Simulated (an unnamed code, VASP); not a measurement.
**PbI in VASP and in the unnamed code**

```
Pb I
1.0
     4.33345    0.00000    0.00000
    -2.16673    3.75288    0.00000
     0.00000    0.00000    7.13531
Pb I
2 2
Cartesian
  2.1667 1.2510 6.2345
  0.0000 2.5019 2.6669
  2.1667 1.2510 3.5765
  0.0000 2.5019 0.0089
```

Alike in both runs: task single point; functional PBEsol; k mesh 6 × 6 × 4; occupations gaussian, width 0.1 eV; no spin polarisation.

```csv
,VASP,unnamed code
version,VASP 6.6.1,unnamed code
potentials or method,"VASP PAW PBE potentials, release 64 (Pb_d, I), cutoff 520 eV","scalar-relativistic, plane waves, PAW"
valence electrons in the cell,42,62
```

|  | VASP | unnamed code | unnamed code less VASP |
| --- | --- | --- | --- |
| gap on the k mesh at the Fermi level (eV) | none | none | - |
| rms of the force components (eV/Å) | 0.035 | 0.034 | -0.0011 |

VASP's potentials were made for PBE, not for PBEsol. Atom by atom the forces differ by 0.001 eV/Å (rms over components). A gap of «none» marks a metal or a gap that the smearing closes. VASP's potentials hold 42 valence electrons a cell and the unnamed code's 62, so a difference there can come from the potentials and not from the codes.

Neither program's run includes spin-orbit coupling.

How long it took:

- unnamed code: 10 s of wall time on 1 thread of an Arm Neoverse V1, started by `dft run input.yaml --threads 1 --pin off --max-ram 2560MiB --backend cpu --events-out ev --progress --plain --runs-dir out`.

Each run was timed once on a host shared with other jobs, which can slow it. A time includes anything else that the run computed. The unnamed code was a development build. These times show the scale of the cost.
